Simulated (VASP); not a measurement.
PtSe2: single point with PBE

The system is PtSe2.

```
CELL_PARAMETERS angstrom
3.75156 0.00000 0.00000
-1.87578 3.24895 0.00000
0.26005 0.00000 6.50133
ATOMIC_POSITIONS crystal
Pt 0.00000 0.00000 0.00000
Se 0.68058 0.33333 0.79900
Se 0.31942 0.66667 0.20100
```

* Program: VASP 6.6.1
* Task: single point
* Functional: PBE
* Potentials or basis: VASP PAW PBE potentials, release 64 (Pt, Se)
* Cutoff: 520 eV
* k mesh: 12 × 12 × 4
* Occupations: gaussian, width 0.02 eV
* Spin: no spin polarisation

```json
{
  "Pressure": "0.0 GPa",
  "Largest force": "0.004 eV/Å",
  "Band gap on the k mesh": "0.85 eV (least direct gap 1.02 eV)"
}
```

Forces on the atoms (eV/Å):
```
Pt   0.000  0.000  0.000
Se   0.000  0.000  0.004
Se   0.000  0.000 -0.004
```

Levels at points of the mesh, in eV from the valence-band top:
```
           k point  band 7  band 8  band 9  band 10  band 11  band 12  band 13  band 14  band 15  band 16
(0.00, 0.00, 0.00)   -3.05   -1.61   -0.29    -0.27    -0.22     2.61     2.63     4.16     5.19     8.08
(0.50, 0.00, 0.00)   -2.54   -2.50   -2.17    -2.11    -1.85     1.88     2.49     4.73     6.10     8.03
(0.50, 0.50, 0.00)   -2.54   -2.50   -2.16    -2.11    -1.87     1.99     2.50     4.57     5.97     7.85
(0.00, 0.50, 0.00)   -2.54   -2.50   -2.16    -2.11    -1.87     1.93     2.49     4.66     6.03     7.94
(0.00, 0.00, 0.50)   -3.05   -1.36   -1.31    -0.32    -0.30     2.68     2.70     5.25     5.82     7.29
(0.50, 0.00, 0.50)   -2.54   -2.54   -2.22    -2.06    -1.40     2.21     2.34     4.29     5.65     7.42
(0.50, 0.50, 0.50)   -2.55   -2.54   -2.23    -2.06    -1.37     2.08     2.34     4.47     5.79     7.16
(0.00, 0.50, 0.50)   -2.54   -2.54   -2.23    -2.06    -1.38     2.14     2.35     4.38     5.71     7.29
```

Run time: 120 s on 1 thread of Intel(R) Xeon(R) 6975P-C (Granite Rapids), on a shared host, peak memory 0.52 GiB.

Caveat: spin-orbit coupling is left out, which moves the levels of the heavy elements. A k mesh can miss the band edges.
